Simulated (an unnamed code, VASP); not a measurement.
**One calculation of Si4O7, two programs**

File INCAR:

```
SYSTEM = Si4O7
PREC = Accurate
ENCUT = 520
EDIFF = 1E-6
ISMEAR = 0
SIGMA = 0.05
LREAL = .FALSE.
LASPH = .TRUE.
NELM = 100
ALGO = Normal
ISIF = 2
LWAVE = .FALSE.
LCHARG = .TRUE.
GGA = PS
LELF = .TRUE.
LVHAR = .TRUE.
NBANDS = 40
```

The input KPOINTS:

```
Automatic mesh
0
G
  4 4 4
  0 0 0
```

POSCAR

```
Si4O7
1.0
    5.0280710683      0.0000000000      0.0000000000
    0.0000000000      5.0280710683      0.0000000000
    0.0000000000      0.0000000000      7.0088699743
Si O
4 7
Direct
    0.2980688188      0.2980688188      0.0000000000
    0.2019311812      0.7980688188      0.2500000000
    0.7019311812      0.7019311812      0.5000000000
    0.7980688188      0.2019311812      0.7500000000
    0.3980464015      0.7395636083      0.4283767439
    0.7604363917      0.8980464015      0.6783767439
    0.6019535985      0.2604363917      0.9283767439
    0.7395636083      0.3980464015      0.5716232561
    0.8980464015      0.7604363917      0.3216232561
    0.2314067788      0.5284709779      0.2200947070
    0.1019535985      0.2395636083      0.8216232561
```

Input for the unnamed code:

```yaml
crystal:
  lattice:
    - [5.0280710683, 0.0, 0.0]
    - [0.0, 5.0280710683, 0.0]
    - [0.0, 0.0, 7.0088699743]
  atoms:
    - { symbol: Si, position: [0.2980688188, 0.2980688188, 0.0] }
    - { symbol: Si, position: [0.2019311812, 0.7980688188, 0.25] }
    - { symbol: Si, position: [0.7019311812, 0.7019311812, 0.5] }
    - { symbol: Si, position: [0.7980688188, 0.2019311812, 0.75] }
    - { symbol: O, position: [0.3980464015, 0.7395636083, 0.4283767439] }
    - { symbol: O, position: [0.7604363917, 0.8980464015, 0.6783767439] }
    - { symbol: O, position: [0.6019535985, 0.2604363917, 0.9283767439] }
    - { symbol: O, position: [0.7395636083, 0.3980464015, 0.5716232561] }
    - { symbol: O, position: [0.8980464015, 0.7604363917, 0.3216232561] }
    - { symbol: O, position: [0.2314067788, 0.5284709779, 0.220094707] }
    - { symbol: O, position: [0.1019535985, 0.2395636083, 0.8216232561] }
basis:
  ecutwfc: 420
kpoints:
  mp_grid: { grid: [4, 4, 4] }
hamiltonian:
  xc: pbesol
  pseudopotentials: { kind: paw, paw: { folder: soft_1 } }
scf:
  occupations: { method: gaussian, width: 0.05 }
output:
  forces: true
  stress: true
  eigenvalues: true
  write_density: true
  write_potential: true
  elf: true
  volumetric_format: npy
```

Change from the starting cell: O vacancy; atom 10 moved 0.250 of the way to it and +0.900 Å across, host rigid.

Alike in both runs: task single point; functional PBEsol; k mesh 4 × 4 × 4; occupations gaussian, width 0.05 eV; no spin polarisation.

```csv
,VASP,unnamed code
version,VASP 6.6.1,unnamed code
potentials or method,"VASP PAW PBE potentials, release 64 (Si, O)","scalar-relativistic, plane waves, PAW"
plane-wave cutoff (eV),520,420
valence electrons in the cell,58,58
```

The unnamed code gave:

* gap on the k mesh at the Fermi level (eV): 2.53
* least direct gap on the mesh (eV): 2.66
* pressure (GPa): 7.0
* traceless stress, the component that is largest in VASP (GPa): 9.07
* rms of the force components (eV/Å): 5.186

Question: Which values does VASP return?

Answer: gap on the k mesh at the Fermi level (eV): 2.54; least direct gap on the mesh (eV): 2.68; pressure (GPa): 7.3; traceless stress, the component that is largest in VASP (GPa): 8.95; rms of the force components (eV/Å): 5.201.

VASP's potentials were made for PBE, not for PBEsol, and the unnamed code warns of the same on its side. Atom by atom the forces differ by 0.032 eV/Å (rms over components).

Cost of the runs:

|  | unnamed code | VASP |
| --- | --- | --- |
| wall time | 11 s | not given |
| run on | 4 threads | 1 core |
| processor | Arm Neoverse V1 | Intel Xeon Platinum 8259CL (Skylake/Cascade Lake) |
| launch command | `dft run input.yaml --threads 4 --pin off --max-ram 8192MiB --backend cpu --events-out ev --progress --plain --runs-dir out` | `mpirun -np 1 vasp_std > vasp.out` |

Each time is that of a single run on a host shared with other jobs, which can slow it. A run may also have computed things that aren't shown. The unnamed code was a development build. These times show the scale of the cost.
